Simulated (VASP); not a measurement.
# CdH6 (P4/mmm) in VASP: single point with PBE

Aim: the single point of CdH6 with PBE.

All numbers are computed with VASP 6.6.1; they aren't measurements. Logs are shortened: lines on timing, memory, paths and dates and some standing lists are left out, and cuts for length are marked.

### Step 1. The cell of the first run

Symmetry: P4/mmm, No. 123, tetragonal system. The conventional cell has a = 3.525 Å, b = 3.525 Å, c = 5.584 Å, α = 90.00°, β = 90.00°, γ = 90.00°. Within 2.3 Å of Cd (site symmetry 4/mmm) lie 4 H at 1.76 Å. Within 1.7 Å of H (site symmetry m2m) lie 2 H at 1.27 Å. Within 2.3 Å of H (site symmetry mmm) lie 2 Cd at 1.76 Å.

### Step 2. Single point, PBE

The input, INCAR:

```
PREC = Accurate
ENCUT = 500
EDIFF = 1E-6
ISMEAR = 0
SIGMA = 0.1
LREAL = False
LASPH = True
NELM = 120
ALGO = Normal
ISIF = 2
LWAVE = False
LCHARG = True
GGA = PE
LELF = True
LVHAR = True
NBANDS = 18
GGA_COMPAT = False
```

The input, KPOINTS:

```
Automatic mesh
0
Gamma
  10 10 8
```

The input, POSCAR:

```
CdH6
1.0
    3.5248097253      0.0000000000      0.0000000000
    0.0000000000      3.5248097253      0.0000000000
    0.0000000000      0.0000000000      5.5841040745
Cd H
1 6
Direct
    0.0000000000      0.0000000000      0.5000000000
    0.1797514276      0.1797514276      0.0000000000
    0.8202485724      0.8202485724      0.0000000000
    0.8202485724      0.1797514276      0.0000000000
    0.1797514276      0.8202485724      0.0000000000
    0.5000000000      0.0000000000      0.5000000000
    0.0000000000      0.5000000000      0.5000000000
```

Potentials or basis: VASP PAW PBE potentials, release 64 (Cd, H).

Run with:

```bash
> cat potpaw_PBE.64/Cd/POTCAR potpaw_PBE.64/H/POTCAR > POTCAR
> mpirun -np 1 vasp_std > vasp.out
```

OUTCAR:

```text
PREC = Accurate
   ENCUT = 500
   EDIFF = 1E-6
   ISMEAR = 0
   LREAL = False
   LASPH = True
   NELM = 120
   ISIF = 2
   GGA = PE

 ion  position               nearest neighbor table
   1  0.000  0.000  0.500-   6 1.76   7 1.76   7 1.76   6 1.76
   2  0.180  0.180  0.000-
   3  0.820  0.820  0.000-
   4  0.820  0.180  0.000-
   5  0.180  0.820  0.000-
   6  0.500  0.000  0.500-   1 1.76   1 1.76
   7  0.000  0.500  0.500-   1 1.76   1 1.76

  LATTYP: Found a simple tetragonal cell.
 ALAT       =     3.5248097253
 C/A-ratio  =     1.5842285144

  Lattice vectors:

 A1 = (   3.5248097253,   0.0000000000,   0.0000000000)
 A2 = (   0.0000000000,   3.5248097253,   0.0000000000)
 A3 = (   0.0000000000,   0.0000000000,   5.5841040745)

Analysis of symmetry for initial positions (statically):
=====================================================================
 Subroutine PRICEL returns:
 Original cell was already a primitive cell.

 Routine SETGRP: Setting up the symmetry group for a
 simple tetragonal supercell.

 Subroutine GETGRP returns: Found 16 space group operations
 (whereof 16 operations were pure point group operations)
 out of a pool of 16 trial point group operations.

The static configuration has the point symmetry D_4h.

Analysis of symmetry for dynamics (positions and initial velocities):
=====================================================================
 Subroutine PRICEL returns:
 Original cell was already a primitive cell.

 Routine SETGRP: Setting up the symmetry group for a
 simple tetragonal supercell.

 Subroutine GETGRP returns: Found 16 space group operations
 (whereof 16 operations were pure point group operations)
 out of a pool of 16 trial point group operations.

The dynamic configuration has the point symmetry D_4h.

 Subroutine INISYM returns: Found 16 space group operations
 (whereof 16 operations are pure point group operations),
 and found     1 'primitive' translations

----------------------------------------------------------------------------------------

                                     Primitive cell

  volume of cell :      69.3785

  direct lattice vectors                    reciprocal lattice vectors
[... 99 lines left out ...]
   EDIFFG = 0.1E-04   stopping-criterion for IOM
   NSW    =      0    number of steps for IOM
   IBRION =     -1    ionic relax: 0-MD 1-quasi-New 2-CG
   NFREE  =      0    steps in history (QN), initial steepest desc. (CG)
   ISIF   =      2    stress and relaxation
   ISYM   =      2    0-nonsym 1-usesym 2-fastsym
   POTIM  = 0.5000    time-step for ionic-motion
   TEBEG  =    0.0;   TEEND  =   0.0 temperature during run
   PSTRESS=    0.0 pullay stress
   NELECT =      18.0000    total number of electrons
   NUPDOWN=      -1.0000    fix difference up-down
   EMIN   =  10.00;   EMAX   =-10.00  energy-range for DOS
   EFERMI =   0.00;   METHOD = LEGACY
   ISMEAR =     0;   SIGMA  =   0.10  broadening in eV -4-tet -1-fermi 0-gaus
   EFERMI_NEDOS =   21; number of points for ismear=-14 and -15
   IALGO  =     38    algorithm
   IMIX   =      4    mixing-type and parameters
     AMIX     =   0.40;   BMIX     =  1.00
     AMIX_MAG =   1.60;   BMIX_MAG =  1.00
  volume/ion in A,a.u.               =       9.91        66.88
  Fermi-wavevector in a.u.,A,eV,Ry     =   1.044137  1.973132 14.833365  1.090222
  Thomas-Fermi vector in A             =   2.178876
   LORBIT       =      0    0 simple, 1 ext, 2 COOP (PROOUT), +10 PAW based schemes
   GGA     = PE    functional components
   LHFCALC =     F    Hartree Fock is set to
   AEXX    =    0.0000 exact exchange contribution
   IVDW    =     0    specifies the selected vdW correction
   LEPSILON=     F    determine dielectric tensor
   LRPA    =     F    only Hartree local field effects (RPA)
 non-spin polarized calculation
 Gauss-broadening in eV      SIGMA  =   0.10
  energy-cutoff  :      500.00
  volume of cell :       69.38
 maximum number of plane-waves:      1788
 NGX is ok and might be reduce to    28

 number of electron      18.0000006 magnetization

 Free energy of the ion-electron system (eV)
  ---------------------------------------------------
  ext. energy  EPLUGINS =         0.00000000
  ---------------------------------------------------
  free energy    TOTEN  =       -14.74817706 eV

  energy without entropy =      -14.74373633  energy(sigma->0) =      -14.74595670

 E-fermi :  -0.4825     XC(G=0):  -8.1563

 val. band max:       -0.5026676813   @ k =   0.2000   0.2000   0.3750
 cond. band min:      -0.4547203988   @ k =   0.2000   0.0000   0.5000
 fundamental gap:      0.0479472825
 Fermi energy:        -0.4825115973

 k-point     1 :       0.0000    0.0000    0.0000
  band No.  band energies     occupation
      1     -11.2400      2.00000
      2     -10.8106      2.00000
      3      -9.8842      2.00000
      4      -9.5073      2.00000
      5      -9.5073      2.00000
      6      -9.4286      2.00000
[... 481 lines left out ...]
      5      -9.5032      2.00000
      6      -9.4784      2.00000
[... 10 lines left out ...]
     17       9.8204      0.00000
     18      10.9141      0.00000

 [... further k-points ...]

------------------------ aborting loop because EDIFF is reached ----------------------------------------

  FORCE on cell =-STRESS in cart. coord.  units (eV):
  Direction    XX          YY          ZZ          XY          YZ          ZX
  --------------------------------------------------------------------------------------
  -------------------------------------------------------------------------------------
  Total        0.1139338      0.1139338     -0.0327147      0.0000000      0.0000000      0.0000000
  in kB        2.6311063      2.6311063     -0.7554909      0.0000000      0.0000000      0.0000000
  external PRESSURE =       1.5022406 kB  Pullay stress =       0.0000000 kB

 VOLUME and BASIS-vectors are now :
 -----------------------------------------------------------------------------
  energy-cutoff  :      500.00
  volume of cell :       69.38
      direct lattice vectors                 reciprocal lattice vectors
     3.524809725  0.000000000  0.000000000     0.283703257  0.000000000  0.000000000
     0.000000000  3.524809725  0.000000000     0.000000000  0.283703257  0.000000000
     0.000000000  0.000000000  5.584104074     0.000000000  0.000000000  0.179079757

 POSITION                                       TOTAL-FORCE (eV/Angst)
 -----------------------------------------------------------------------------------
      0.00000      0.00000      2.79205        -0.000000     -0.000000     -0.000000
      0.63359      0.63359      0.00000         0.003431      0.003431     -0.000000
      2.89122      2.89122      0.00000        -0.003431     -0.003431      0.000000
      2.89122      0.63359      0.00000        -0.003431      0.003431      0.000000
      0.63359      2.89122      0.00000         0.003431     -0.003431     -0.000000
      1.76240      0.00000      2.79205        -0.000000     -0.000000     -0.000000
      0.00000      1.76240      2.79205        -0.000000     -0.000000     -0.000000
 -----------------------------------------------------------------------------------
    total drift:                               -0.000000     -0.000000      0.000000

  FREE ENERGIE OF THE ION-ELECTRON SYSTEM (eV)
  ---------------------------------------------------
  free  energy   TOTEN  =       -14.7481770639 eV

  energy  without entropy=      -14.7437363339  energy(sigma->0) =      -14.74595670
```

OSZICAR:

```text
N       E                     dE             d eps       ncg     rms          rms(c)
DAV:   1     0.746111869891E+02    0.74611E+02   -0.78797E+03  3788   0.839E+02
DAV:   2    -0.129582973339E+02   -0.87569E+02   -0.82161E+02  4288   0.204E+02
DAV:   3    -0.157562203534E+02   -0.27979E+01   -0.27845E+01  4366   0.380E+01
DAV:   4    -0.157641971127E+02   -0.79768E-02   -0.79753E-02  4286   0.212E+00
DAV:   5    -0.157642329227E+02   -0.35810E-04   -0.35810E-04  4346   0.128E-01    0.779E+00
DAV:   6    -0.149211791874E+02    0.84305E+00   -0.99874E-01  4220   0.142E+01    0.648E+00
DAV:   7    -0.147616356637E+02    0.15954E+00   -0.32072E-01  4024   0.381E+00    0.274E+00
DAV:   8    -0.147460154479E+02    0.15620E-01   -0.69074E-02  4158   0.207E+00    0.367E-01
DAV:   9    -0.147475951271E+02   -0.15797E-02   -0.22690E-03  4118   0.386E-01    0.187E-01
DAV:  10    -0.147481281636E+02   -0.53304E-03   -0.93093E-04  4046   0.298E-01    0.590E-02
DAV:  11    -0.147481725142E+02   -0.44351E-04   -0.57819E-05  4208   0.579E-02    0.168E-02
DAV:  12    -0.147481766431E+02   -0.41288E-05   -0.79756E-06  4034   0.237E-02    0.433E-03
DAV:  13    -0.147481770639E+02   -0.42086E-06   -0.13755E-06  3828   0.844E-03
   1 F= -.14748177E+02 E0= -.14745957E+02  d E =-.444073E-02
```

stdout:

```text
POSCAR found type information on POSCAR CdH
 POSCAR found :  2 types and       7 ions
 scaLAPACK will be used
 LDA part: xc-table for (Slater+PW92), standard interpolation
 POSCAR, INCAR and KPOINTS ok, starting setup
 FFT: planning ... GRIDC
 FFT: planning ... GRID_SOFT
 FFT: planning ... GRID
 WAVECAR not read
 entering main loop
```

Wall time 96 s (1 thread of Intel Xeon 8481C, shared host); peak memory 0.25 GiB.

Results:

| Quantity | Value |
| --- | --- |
| Free energy | -14.7482 eV |
| Pressure | 0.2 GPa |
| Largest force | 0.005 eV/Å |
| Band gap on the k mesh | zero (bands 9 and 10 overlap by 2.65 eV) |

Forces in eV/Å, atoms in the order of the input:
```
Cd   0.000  0.000  0.000
H    0.003  0.003  0.000
H   -0.003 -0.003  0.000
H   -0.003  0.003  0.000
H    0.003 -0.003  0.000
H    0.000  0.000  0.000
H    0.000  0.000  0.000
```

Levels at points of the mesh, in eV from the Fermi level:
```csv
k point,band 7,band 8,band 9,band 10,band 11,band 12
"(0.00, 0.00, 0.00)",-6.27,0.46,0.92,0.92,2.22,7.00
"(0.50, 0.00, 0.00)",-5.20,-4.10,-2.40,1.84,2.47,5.83
"(0.50, 0.50, 0.00)",-4.47,-4.47,-1.27,-1.27,0.36,2.33
"(0.00, 0.00, 0.50)",-7.20,1.03,1.03,2.25,2.93,5.50
"(0.50, 0.00, 0.50)",-4.97,-4.71,-2.83,1.93,4.95,6.33
"(0.50, 0.50, 0.50)",-4.34,-4.34,-1.55,-1.55,-0.39,2.57
```

The gap in the log of VASP goes by the Fermi energy; the results here count the filled bands.